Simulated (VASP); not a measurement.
Input of a VASP 6.6.1 run:

File INCAR:

```
SYSTEM = ScB2N3
ALGO = Normal
EDIFF = 1E-6
ENCUT = 600
GGA = PE
GGA_COMPAT = .FALSE.
ISIF = 2
ISMEAR = 0
LASPH = .TRUE.
LCHARG = .FALSE.
LREAL = .FALSE.
LWAVE = .FALSE.
NBANDS = 25
NELM = 120
PREC = Accurate
SIGMA = 0.1
```

KPOINTS

```
k-points
0
G
  6 6 4
  0 0 0
```

POSCAR

```
ScB2N3
1.0
    2.7342250165      0.0000000000      0.0000000000
   -1.3671125083      2.3679083240      0.0000000000
    0.0000000000      0.0000000000      6.8188658532
Sc B N
1 2 3
Direct
    0.0000000000      0.0000000000      0.0000000000
    0.3333333333      0.6666666667      0.6610682640
    0.6666666667      0.3333333333      0.3389317360
    0.3333333333      0.6666666667      0.2147714497
    0.0000000000      0.0000000000      0.5000000000
    0.6666666667      0.3333333333      0.7852285503
```

Potentials or basis: VASP PAW PBE potentials, release 64 (Sc_sv, B, N).

Run with:

```bash
$ cat potpaw_PBE.64/Sc_sv/POTCAR potpaw_PBE.64/B/POTCAR potpaw_PBE.64/N/POTCAR > POTCAR
$ mpirun -np 1 vasp_std > vasp.out
```

**Question.** Predict the band gap on the k mesh.

**Answer.** Zero (bands 16 and 17 overlap by 0.48 eV).

**Question.** Predict the largest force.

**Answer.** 0.119 eV/Å.

**Question.** What does it give for the pressure?

**Answer.** 0.5 GPa.

Forces on the atoms (eV/Å):
```
Sc   0.000  0.000  0.000
B    0.000  0.000  0.042
B    0.000  0.000 -0.042
N    0.000  0.000  0.119
N    0.000  0.000  0.000
N    0.000  0.000 -0.119
```

Caveat: the k points lie up to 0.44 Å⁻¹ apart; semilocal functionals underestimate gaps, and a narrow one can read as zero.

The PBE single point behind this (6 atoms in its input) took 44 s of wall time on one MPI rank of Intel Xeon (Emerald Rapids). The host was shared, so the time is rough.
